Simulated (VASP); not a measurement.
# CoO (F-43m) in VASP: further runs

The runs below take CoO through single point, with PBE.

Program: VASP 6.6.1. These are calculated values, not measurements. Logs are shortened: lines on timing, memory, paths and dates and some standing lists are left out, and cuts for length are marked.

### 1 The cell of the first run

The structure is cubic, space group F-43m (No. 216). Conventional cell: a = 4.687 Å, b = 4.687 Å, c = 4.687 Å, α = 90.00°, β = 90.00°, γ = 90.00°. Within 2.7 Å of Co (site symmetry -43m) lie 4 O at 2.03 Å. Within 2.7 Å of O (site symmetry -43m) lie 4 Co at 2.03 Å.

### 2 Single point, PBE, collinear spin, ferromagnetic start

The input, INCAR:

```
SYSTEM = CoO
PREC     = Accurate       ! precision mode
ENCUT    = 520            ! plane-wave cutoff, eV
EDIFF    = 1E-7           ! SCF threshold, eV
ISMEAR   = -1             ! smearing method
SIGMA    = 0.05           ! smearing width, eV
LREAL    = .FALSE.        ! projectors in reciprocal space
LASPH    = .TRUE.         ! aspherical terms in the spheres
NELM     = 150            ! most SCF steps
ALGO     = Normal         ! electronic algorithm
ISIF     = 2              ! what is computed and relaxed
LWAVE    = .FALSE.        ! write WAVECAR
LCHARG   = .TRUE.         ! write CHGCAR
ISPIN    = 2              ! spin polarisation
MAGMOM   = 2 0            ! initial moments
LORBIT   = 11             ! projections on sites
LMAXMIX  = 4              ! l up to which the mixer works
GGA      = PE             ! functional
LELF     = .TRUE.         ! ELF
LVHAR    = .TRUE.       
NBANDS   = 18             ! bands
```

The input, KPOINTS:

```
regular mesh
0
G
  10 10 10
  0 0 0
```

The input, POSCAR:

```
CoO
1.0
    0.0000000000      2.3436418400      2.3436418400
    2.3436418400      0.0000000000      2.3436418400
    2.3436418400      2.3436418400      0.0000000000
Co O
1 1
Direct
    0.0000000000      0.0000000000      0.0000000000
    0.2500000000      0.2500000000      0.2500000000
```

Potentials or basis: VASP PAW PBE potentials, release 64 (Co, O).

On the command line:

```console
> cat potpaw_PBE.64/Co/POTCAR potpaw_PBE.64/O/POTCAR > POTCAR
> mpirun -np 1 vasp_std > vasp.out
```

OUTCAR:

```text
SYSTEM = CoO
   PREC = Accurate
   ENCUT = 520
   EDIFF = 1E-7
   ISMEAR = -1
   LREAL = .FALSE.
   LASPH = .TRUE.
   NELM = 150
   ISIF = 2
   ISPIN = 2
   LORBIT = 11
   GGA = PE

 ion  position               nearest neighbor table
   1  0.000  0.000  0.000-   2 2.03   2 2.03   2 2.03   2 2.03
   2  0.250  0.250  0.250-   1 2.03   1 2.03   1 2.03   1 2.03

  LATTYP: Found a face centered cubic cell.
 ALAT       =     4.6872836800

  Lattice vectors:

 A1 = (   0.0000000000,   2.3436418400,   2.3436418400)
 A2 = (   2.3436418400,   0.0000000000,   2.3436418400)
 A3 = (   2.3436418400,   2.3436418400,   0.0000000000)

Analysis of symmetry for initial positions (statically):
=====================================================================
 Subroutine PRICEL returns:
 Original cell was already a primitive cell.

 Routine SETGRP: Setting up the symmetry group for a
 face centered cubic supercell.

 Subroutine GETGRP returns: Found 24 space group operations
 (whereof 24 operations were pure point group operations)
 out of a pool of 48 trial point group operations.

The static configuration has the point symmetry T_d .

Analysis of symmetry for dynamics (positions and initial velocities):
=====================================================================
 Subroutine PRICEL returns:
 Original cell was already a primitive cell.

 Routine SETGRP: Setting up the symmetry group for a
 face centered cubic supercell.

 Subroutine GETGRP returns: Found 24 space group operations
 (whereof 24 operations were pure point group operations)
 out of a pool of 48 trial point group operations.

The dynamic configuration has the point symmetry T_d .

Analysis of structural, dynamic, and magnetic symmetry:
=====================================================================
 Subroutine PRICEL returns:
 Original cell was already a primitive cell.

 Routine SETGRP: Setting up the symmetry group for a
 face centered cubic supercell.

 Subroutine GETGRP returns: Found 24 space group operations
 (whereof 24 operations were pure point group operations)
 out of a pool of 48 trial point group operations.

The overall configuration has the point symmetry T_d .

 Subroutine INISYM returns: Found 24 space group operations
 (whereof 24 operations are pure point group operations),
 and found     1 'primitive' translations

----------------------------------------------------------------------------------------

                                     Primitive cell

[... 106 lines left out ...]
   EFERMI_NEDOS =   21; number of points for ismear=-14 and -15
   IALGO  =     38    algorithm
   IMIX   =      4    mixing-type and parameters
     AMIX     =   0.40;   BMIX     =  1.00
     AMIX_MAG =   1.60;   BMIX_MAG =  1.00
  volume/ion in A,a.u.               =      12.87        86.87
  Fermi-wavevector in a.u.,A,eV,Ry     =   1.367322  2.583863 25.437022  1.869568
  Thomas-Fermi vector in A             =   2.493384
   LORBIT       =     11    0 simple, 1 ext, 2 COOP (PROOUT), +10 PAW based schemes
   GGA     = PE    functional components
   LHFCALC =     F    Hartree Fock is set to
   AEXX    =    0.0000 exact exchange contribution
   IVDW    =     0    specifies the selected vdW correction
   LEPSILON=     F    determine dielectric tensor
   LRPA    =     F    only Hartree local field effects (RPA)
 spin polarized calculation
  energy-cutoff  :      520.00
  volume of cell :       25.75
 maximum number of plane-waves:       701
 NGX is ok and might be reduce to    28
   NGX = 13   NGY = 13   NGZ = 13

 number of electron      14.9999998 magnetization       2.9753038

 Free energy of the ion-electron system (eV)
  ---------------------------------------------------
  ext. energy  EPLUGINS =         0.00000000
  ---------------------------------------------------
  free energy    TOTEN  =       -13.25318099 eV

  energy without entropy =      -13.24094296  energy(sigma->0) =      -13.24706198

 E-fermi :   4.6487     XC(G=0): -10.5655

 val. band max:        4.6356285299   @ k =  -0.4000   0.5000   0.1000
 cond. band min:       4.6630464180   @ k =   0.0000   0.0000   0.0000
 fundamental gap:      0.0274178881
 Fermi energy:         4.6487129738

 spin component 1

 k-point     1 :       0.0000    0.0000    0.0000
  band No.  band energies     occupation
      1     -14.4347      1.00000
      2      -0.7944      1.00000
      3      -0.7944      1.00000
      4      -0.7944      1.00000
      5       2.5014      1.00000
      6       2.5014      1.00000
[... 493 lines left out ...]
     17      29.7534      0.00000
     18      31.4603      0.00000

 [... further k-points ...]

 spin component 2

 k-point     1 :       0.0000    0.0000    0.0000
  band No.  band energies     occupation
      1     -13.8654      1.00000
      2       0.5495      1.00000
      3       0.5495      1.00000
      4       0.5496      1.00000
      5       4.2532      0.99963
      6       4.2535      0.99963
[... 493 lines left out ...]
     17      30.2605      0.00000
     18      31.9687      0.00000

 [... further k-points ...]
[... 5 lines left out ...]
  --------------------------------------------------------------------------------------
  -------------------------------------------------------------------------------------
  Total       -1.9890946     -1.9890946     -1.9890946     -0.0000000     -0.0000000      0.0000000
  in kB     -123.7833709   -123.7833709   -123.7833709     -0.0000000     -0.0000000      0.0000000
  external PRESSURE =    -123.7833709 kB  Pullay stress =       0.0000000 kB

 VOLUME and BASIS-vectors are now :
 -----------------------------------------------------------------------------
  energy-cutoff  :      520.00
  volume of cell :       25.75
      direct lattice vectors                 reciprocal lattice vectors
     0.000000000  2.343641840  2.343641840    -0.213343179  0.213343179  0.213343179
     2.343641840  0.000000000  2.343641840     0.213343179 -0.213343179  0.213343179
     2.343641840  2.343641840  0.000000000     0.213343179  0.213343179 -0.213343179

 POSITION                                       TOTAL-FORCE (eV/Angst)
 -----------------------------------------------------------------------------------
      0.00000      0.00000      0.00000        -0.000000      0.000000     -0.000000
      1.17182      1.17182      1.17182         0.000000     -0.000000      0.000000
 -----------------------------------------------------------------------------------
    total drift:                                0.000000      0.000000      0.000000

  FREE ENERGIE OF THE ION-ELECTRON SYSTEM (eV)
  ---------------------------------------------------
  free  energy   TOTEN  =       -13.2531809947 eV

  energy  without entropy=      -13.2409429566  energy(sigma->0) =      -13.24706198

 total charge

# of ion       s       p       d       tot
------------------------------------------
    1        0.310   0.359   7.125   7.794
    2        1.551   3.393   0.000   4.944
--------------------------------------------------
tot          1.861   3.752   7.125  12.737

 magnetization (x)

# of ion       s       p       d       tot
------------------------------------------
    1        0.019   0.043   2.484   2.546
    2        0.020   0.303   0.000   0.323
--------------------------------------------------
tot          0.039   0.346   2.484   2.869
```

OSZICAR:

```text
N       E                     dE             d eps       ncg     rms          rms(c)
DAV:   1     0.836917415646E+02    0.83692E+02   -0.65357E+03  3416   0.885E+02
DAV:   2    -0.102338590920E+02   -0.93926E+02   -0.81181E+02  3552   0.217E+02
DAV:   3    -0.160187777256E+02   -0.57849E+01   -0.55756E+01  3894   0.587E+01
DAV:   4    -0.160884060550E+02   -0.69628E-01   -0.69569E-01  4104   0.616E+00
DAV:   5    -0.160902294695E+02   -0.18234E-02   -0.18232E-02  4180   0.101E+00    0.174E+01
DAV:   6    -0.161560764293E+02   -0.65847E-01   -0.32219E+01  4054   0.718E+01    0.275E+01
DAV:   7    -0.133294958435E+02    0.28266E+01   -0.19731E+01  4072   0.613E+01    0.774E+00
DAV:   8    -0.132952440084E+02    0.34252E-01   -0.77081E-01  3880   0.885E+00    0.384E+00
DAV:   9    -0.132593840163E+02    0.35860E-01   -0.46009E-01  4708   0.880E+00    0.182E+00
DAV:  10    -0.132492232772E+02    0.10161E-01   -0.13492E-01  4494   0.494E+00    0.624E-01
DAV:  11    -0.132531156799E+02   -0.38924E-02   -0.14405E-02  4110   0.105E+00    0.272E-01
DAV:  12    -0.132530137143E+02    0.10197E-03   -0.49523E-04  4308   0.218E-01    0.120E-01
DAV:  13    -0.132531633885E+02   -0.14967E-03   -0.26104E-04  4028   0.149E-01    0.105E-01
DAV:  14    -0.132531716939E+02   -0.83053E-05   -0.81276E-05  4284   0.104E-01    0.410E-02
DAV:  15    -0.132531804963E+02   -0.88024E-05   -0.85537E-05  4070   0.117E-01    0.103E-02
DAV:  16    -0.132531809480E+02   -0.45169E-06   -0.95563E-06  3830   0.236E-02    0.446E-03
DAV:  17    -0.132531809947E+02   -0.46679E-07   -0.86525E-07  4276   0.127E-02
   1 F= -.13253181E+02 E0= -.13247062E+02  d E =-.122380E-01  mag=     2.9754
```

stdout:

```text
POSCAR found type information on POSCAR CoO
 POSCAR found :  2 types and       2 ions
 scaLAPACK will be used
 LDA part: xc-table for (Slater+PW92), standard interpolation
 POSCAR, INCAR and KPOINTS ok, starting setup
 FFT: planning ... GRIDC
 FFT: planning ... GRID_SOFT
 FFT: planning ... GRID
 WAVECAR not read
 entering main loop
```

Run time: 34 s. Hardware: 1 thread of Intel Xeon 6975P-C (Granite Rapids), shared host; peak memory 0.18 GiB.

Results:

* Free energy: -13.2532 eV
* Pressure: -12.4 GPa
* Band gap on the k mesh: zero (filled and empty bands overlap)
* Net moment: 2.98 μB per cell
* Site moments: Co +2.55; O +0.32 μB
* Valence electrons inside the program's atomic spheres: Co 7.79; O 4.94

Levels at points of the mesh, in eV from the Fermi level:
Spin up:
```csv
k point,band 7,band 8,band 9,band 10,band 11,band 12
"(0.00, 0.00, 0.00)",0.01,0.01,0.01,0.03,13.35,13.35
"(0.50, 0.00, 0.00)",-2.14,-0.68,-0.68,5.23,6.58,12.86
"(0.50, 0.50, 0.00)",-1.84,-1.84,-1.54,4.92,8.89,10.65
```
Spin down:
```tsv
k point	band 2	band 3	band 4	band 5	band 6	band 7	band 8	band 9	band 10	band 11
(0.00, 0.00, 0.00)	-4.10	-4.10	-4.10	-0.40	-0.40	0.60	2.48	2.48	2.48	13.85
(0.50, 0.00, 0.00)	-5.55	-3.94	-3.94	-0.19	-0.19	0.45	1.72	1.72	5.77	7.39
(0.50, 0.50, 0.00)	-5.59	-3.74	-3.74	-0.34	-0.10	0.06	1.07	1.07	5.90	9.80
```

Caveat: the cell stands under tension; a cell with one magnetic atom can't hold antiferromagnetic order, which such compounds often take; semilocal functionals often make such compounds metallic where correlation or magnetic order opens a gap, which also shifts bond lengths. With open d or f shells a metallic result of PBE can be an artefact of self-interaction; +U or a hybrid may open a gap.

### 3 Single point, PBE, collinear spin, ferromagnetic start (12.87 Å³/atom)

The input, INCAR:

```
SYSTEM = CoO
  PREC = Accurate
  ENCUT = 520
  EDIFF = 1E-6
  ISMEAR = -1
  SIGMA = 0.05
  LREAL = .False.
  LASPH = .True.
  NELM = 150
  ALGO = Normal
  ISIF = 2
  LWAVE = .False.
  LCHARG = .False.
  ISPIN = 2
  MAGMOM = 3 0
  LORBIT = 11
  LMAXMIX = 4
  GGA = PE
  NBANDS = 18
```

The input, KPOINTS:

```
Automatic mesh
0
Gamma
  10 10 10
  0 0 0
```

POSCAR is that of step 2.

Potentials or basis: VASP PAW PBE potentials, release 64 (Co, O).

On the command line:

```console
> cat potpaw_PBE.64/Co/POTCAR potpaw_PBE.64/O/POTCAR > POTCAR
> mpirun -np 1 vasp_std > vasp.out
```

It took 30 s on 1 thread of Intel Xeon 6975P-C (Granite Rapids), shared host; peak memory 0.19 GiB.

It converged, with:

* Free energy: -13.2532 eV
* Pressure: -12.2 GPa
* Band gap on the k mesh: zero (filled and empty bands overlap)
* Net moment: 2.98 μB per cell
* Site moments: Co +2.55; O +0.32 μB
* Valence electrons inside the program's atomic spheres: Co 7.79; O 4.94

Levels at points of the mesh, in eV from the Fermi level:
Spin up:
| k point | band 7 | band 8 | band 9 | band 10 | band 11 | band 12 |
| --- | --- | --- | --- | --- | --- | --- |
| (0.00, 0.00, 0.00) | 0.01 | 0.01 | 0.01 | 0.03 | 13.35 | 13.35 |
| (0.50, 0.00, 0.00) | -2.14 | -0.68 | -0.68 | 5.24 | 6.58 | 12.86 |
| (0.50, 0.50, 0.00) | -1.84 | -1.84 | -1.54 | 4.92 | 8.89 | 10.65 |
Spin down:
| k point | band 2 | band 3 | band 4 | band 5 | band 6 | band 7 | band 8 | band 9 | band 10 | band 11 |
| --- | --- | --- | --- | --- | --- | --- | --- | --- | --- | --- |
| (0.00, 0.00, 0.00) | -4.10 | -4.10 | -4.10 | -0.40 | -0.40 | 0.60 | 2.48 | 2.48 | 2.48 | 13.86 |
| (0.50, 0.00, 0.00) | -5.54 | -3.94 | -3.94 | -0.19 | -0.19 | 0.45 | 1.72 | 1.72 | 5.77 | 7.39 |
| (0.50, 0.50, 0.00) | -5.59 | -3.74 | -3.74 | -0.34 | -0.10 | 0.06 | 1.07 | 1.07 | 5.90 | 9.80 |

Caveat: the cell stands under tension; a cell with one magnetic atom can't hold antiferromagnetic order, which such compounds often take; semilocal functionals often make such compounds metallic where correlation or magnetic order opens a gap, which also shifts bond lengths.

### 4 Single point, PBE, collinear spin, ferromagnetic start (13.13 Å³/atom)

This run uses another cell than the first one, of 13.13 Å³/atom.

The input, INCAR:

```
ALGO = Normal
EDIFF = 1E-6
ENCUT = 520
GGA = PE
ISIF = 2
ISMEAR = -1
ISPIN = 2
LASPH = T
LCHARG = T
LELF = T
LMAXMIX = 4
LORBIT = 11
LREAL = F
LVHAR = T
LWAVE = F
MAGMOM = 3 0
NBANDS = 18
NELM = 150
PREC = Accurate
SIGMA = 0.05
```

The input, KPOINTS:

```
k-points
0
Gamma
  10 10 10
```

The input, POSCAR:

```
CoO
1.0
    0.0000000000      2.3591630992      2.3591630992
    2.3591630992      0.0000000000      2.3591630992
    2.3591630992      2.3591630992      0.0000000000
Co O
1 1
Direct
    0.0000000000      0.0000000000      0.0000000000
    0.2500000000      0.2500000000      0.2500000000
```

On the command line:

```console
> cat potpaw_PBE.64/Co/POTCAR potpaw_PBE.64/O/POTCAR > POTCAR
> mpirun -np 1 vasp_std > vasp.out
```

It took 30 s on 1 thread of Intel Xeon 6975P-C (Granite Rapids), shared host; peak memory 0.19 GiB.

It converged, with:

| Item | Value |
| --- | --- |
| Free energy | -13.2116 eV |
| Pressure | -13.7 GPa |
| Band gap on the k mesh | zero (filled and empty bands overlap) |
| Net moment | 2.99 μB per cell |
| Site moments | Co +2.56; O +0.32 μB |
| Valence electrons inside the program's atomic spheres | Co 7.77; O 4.94 |

Levels at points of the mesh, in eV from the Fermi level:
Spin up:
```
           k point  band 7  band 8  band 9  band 10  band 11  band 12
(0.00, 0.00, 0.00)   -0.03   -0.03   -0.03     0.01    13.21    13.21
(0.50, 0.00, 0.00)   -2.13   -0.70   -0.70     5.15     6.51    12.73
(0.50, 0.50, 0.00)   -1.84   -1.84   -1.54     4.87     8.71    10.58
```
Spin down:
```tsv
k point	band 2	band 3	band 4	band 5	band 6	band 7	band 8	band 9	band 10	band 11
(0.00, 0.00, 0.00)	-3.98	-3.98	-3.98	-0.39	-0.39	0.58	2.44	2.44	2.44	13.72
(0.50, 0.00, 0.00)	-5.41	-3.83	-3.83	-0.18	-0.18	0.47	1.71	1.71	5.69	7.32
(0.50, 0.50, 0.00)	-5.45	-3.63	-3.63	-0.28	-0.10	0.05	1.07	1.07	5.85	9.64
```

Caveat: the cell stands under tension; a cell with one magnetic atom can't hold antiferromagnetic order, which such compounds often take; semilocal functionals often make such compounds metallic where correlation or magnetic order opens a gap, which also shifts bond lengths.

### 5 Single point, PBE, collinear spin, ferromagnetic start (13.39 Å³/atom)

This run uses another cell than the first one, of 13.39 Å³/atom.

The input, INCAR:

```
PREC     = Accurate       # precision mode
ENCUT    = 520            # plane-wave cutoff, eV
EDIFF    = 1E-6           # SCF threshold, eV
ISMEAR   = -1             # smearing method
SIGMA    = 0.05           # smearing width, eV
LREAL    = F              # projectors in reciprocal space
LASPH    = T              # aspherical terms in the spheres
NELM     = 150            # most SCF steps
ALGO     = Normal         # electronic algorithm
ISIF     = 2              # what is computed and relaxed
LWAVE    = F              # write WAVECAR
LCHARG   = F              # write CHGCAR
ISPIN    = 2              # spin polarisation
MAGMOM   = 3 0            # initial moments
LORBIT   = 11             # projections on sites
LMAXMIX  = 4              # l up to which the mixer works
GGA      = PE             # functional
NBANDS   = 18             # bands
```

The input, KPOINTS:

```
Automatic mesh
0
Gamma
  10 10 10
```

The input, POSCAR:

```
CoO
1.0
    0.0000000000      2.3744827694      2.3744827694
    2.3744827694      0.0000000000      2.3744827694
    2.3744827694      2.3744827694      0.0000000000
Co O
1 1
Direct
    0.0000000000      0.0000000000      0.0000000000
    0.2500000000      0.2500000000      0.2500000000
```

On the command line:

```console
> cat potpaw_PBE.64/Co/POTCAR potpaw_PBE.64/O/POTCAR > POTCAR
> mpirun -np 1 vasp_std > vasp.out
```

Run time: 28 s. Hardware: 1 thread of Intel Xeon 6975P-C (Granite Rapids), shared host; peak memory 0.19 GiB.

Results (log left out):

```
Free energy                                           : -13.1657 eV
Pressure                                              : -15.0 GPa
Net moment                                            : 2.99 μB per cell
Site moments                                          : Co +2.56; O +0.32 μB
Valence electrons inside the program's atomic spheres : Co 7.74; O 4.93
```

Levels at points of the mesh, in eV from the Fermi level:
Spin up:
```tsv
k point	band 7	band 8	band 9	band 10	band 11	band 12
(0.00, 0.00, 0.00)	-0.07	-0.07	-0.07	-0.02	13.07	13.07
(0.50, 0.00, 0.00)	-2.12	-0.72	-0.72	5.06	6.44	12.60
(0.50, 0.50, 0.00)	-1.85	-1.85	-1.53	4.83	8.53	10.51
```
Spin down:
| k point | band 4 | band 5 | band 6 | band 7 | band 8 | band 9 |
| --- | --- | --- | --- | --- | --- | --- |
| (0.00, 0.00, 0.00) | -3.87 | -0.38 | -0.38 | 0.57 | 2.41 | 2.41 |
| (0.50, 0.00, 0.00) | -3.72 | -0.18 | -0.18 | 0.49 | 1.69 | 1.69 |
| (0.50, 0.50, 0.00) | -3.54 | -0.23 | -0.11 | 0.04 | 1.08 | 1.08 |

Caveat: the cell stands under tension; a cell with one magnetic atom can't hold antiferromagnetic order, which such compounds often take; semilocal functionals often make such compounds metallic where correlation or magnetic order opens a gap, which also shifts bond lengths.

### 6 Overview

| cell | gap on the mesh (eV) | pressure (GPa) | moment (μB) |
| --- | --- | --- | --- |
| a = 3.314 Å, angles 60.0°, 2 atoms | none | -12.2 | 2.98 |
| a = 3.336 Å, angles 60.0°, 2 atoms | none | -13.7 | 2.99 |
| a = 3.358 Å, angles 60.0°, 2 atoms | - | -15.0 | 2.99 |

Alike in all rows: task single point; level PBE; potentials or basis VASP PAW PBE potentials, release 64 (Co, O); spin collinear, ferromagnetic start; k mesh 10 × 10 × 10; cutoff (eV) 520; smearing fermi-dirac 0.05 eV.

Caveats: the cell stands under tension; a cell with one magnetic atom can't hold antiferromagnetic order, which such compounds often take; semilocal functionals often make such compounds metallic where correlation or magnetic order opens a gap, which also shifts bond lengths.

Total energies depend on the potentials used, so only differences within one code and one set of settings carry meaning.
